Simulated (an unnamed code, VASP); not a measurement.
## One calculation of GaSb, two programs

The input POSCAR:

```
GaSb
1.0
    0.0000000000      3.0151855539      3.0151855539
    3.0151855539      0.0000000000      3.0151855539
    3.0151855539      3.0151855539      0.0000000000
Ga Sb
1 1
Direct
    0.0000000000      0.0000000000      0.0000000000
    0.7500000000      0.7500000000      0.7500000000
```

File INCAR.step1:

```
SYSTEM = GaSb
PREC = Accurate ; ENCUT = 550
ISMEAR = -1 ; SIGMA = 0.15
LREAL = .FALSE. ; LASPH = .TRUE.
NELM = 200 ; ISPIN = 2
MAGMOM = 0.2 0.2 ; NBANDS = 20
GGA = PE ; ALGO = Normal
EDIFF = 1E-5 ; LWAVE = .TRUE.
LCHARG = .FALSE. ; GGA_COMPAT = .FALSE.
```

Contents of INCAR.step2:

```
SYSTEM = GaSb
PREC = Accurate ; ENCUT = 550
EDIFF = 1E-6 ; ISMEAR = -1
SIGMA = 0.15 ; LREAL = .FALSE.
LASPH = .TRUE. ; NELM = 200
ALGO = Normal ; ISIF = 2
LWAVE = .FALSE. ; LCHARG = .FALSE.
ISPIN = 2 ; MAGMOM = 0.2 0.2
LORBIT = 11 ; METAGGA = R2SCAN
LMIXTAU = .TRUE. ; NBANDS = 20
ISTART = 1 ; GGA_COMPAT = .FALSE.
```

Contents of KPOINTS:

```
Automatic mesh
0
G
  12 12 12
  0 0 0
```

Input for the unnamed code:

```yaml
crystal:
  lattice:
    - [0.0, 3.0151855539, 3.0151855539]
    - [3.0151855539, 0.0, 3.0151855539]
    - [3.0151855539, 3.0151855539, 0.0]
  atoms:
    - { symbol: Ga, position: [0.0, 0.0, 0.0], spin: 0.2 }
    - { symbol: Sb, position: [0.75, 0.75, 0.75], spin: 0.2 }
kpoints:
  mp_grid: { grid: [12, 12, 12] }
hamiltonian:
  xc: r2scan
scf:
  occupations: { method: fermi_dirac, width: 0.15 }
  n_extra_bands: 16
output:
  forces: true
  eigenvalues: true
  stress: true
magnetization:
  spin_polarized: true
```

Alike in both runs: task single point; functional r2SCAN; k mesh 12 × 12 × 12; occupations fermi-dirac, width 0.15 eV; collinear spin.

|  | VASP | unnamed code |
| --- | --- | --- |
| version | VASP 6.6.1 | unnamed code |
| potentials or method | VASP PAW PBE potentials, release 64 (Ga_d, Sb) | scalar-relativistic, plane waves, PAW |
| plane-wave cutoff (eV) | 550 | 500 |
| valence electrons in the cell | 18 | 28 |

VASP gave:

| Item | Value |
| --- | --- |
| gap on the k mesh at the Fermi level (eV) | 0.78 |
| pressure (GPa) | 3.2 |
| net moment per atom (μB) | 0.00 |

**Question.** What did the unnamed code give for the same quantities?

**Answer.** gap on the k mesh at the Fermi level (eV): 0.80; pressure (GPa): 3.0; net moment per atom (μB): 0.00.

VASP's potentials were made for PBE, not for r2SCAN. VASP's potentials hold 18 valence electrons a cell and the unnamed code's 28, so a difference there can come from the potentials and not from the codes. The unnamed code's warnings: seeded moment not kept, stability check not made.

Neither program's run includes spin-orbit coupling.

Cost of the runs:

|  | unnamed code | VASP |
| --- | --- | --- |
| wall time | 33 s | not given |
| run on | 1 thread | 1 core |
| processor | Intel Xeon 6975P-C (Granite Rapids) | virtual AMD Turin |
| launch command | `dft run input.yaml --threads 1 --pin off --max-ram 3072MiB --backend cpu --events-out ev --progress --plain --runs-dir out` | `mpirun -np 1 vasp_std > vasp.out` |

Each time is that of a single run on a host shared with other jobs, which can slow it. A time includes anything else that the run computed. The unnamed code was a development build. These times show the scale of the cost.
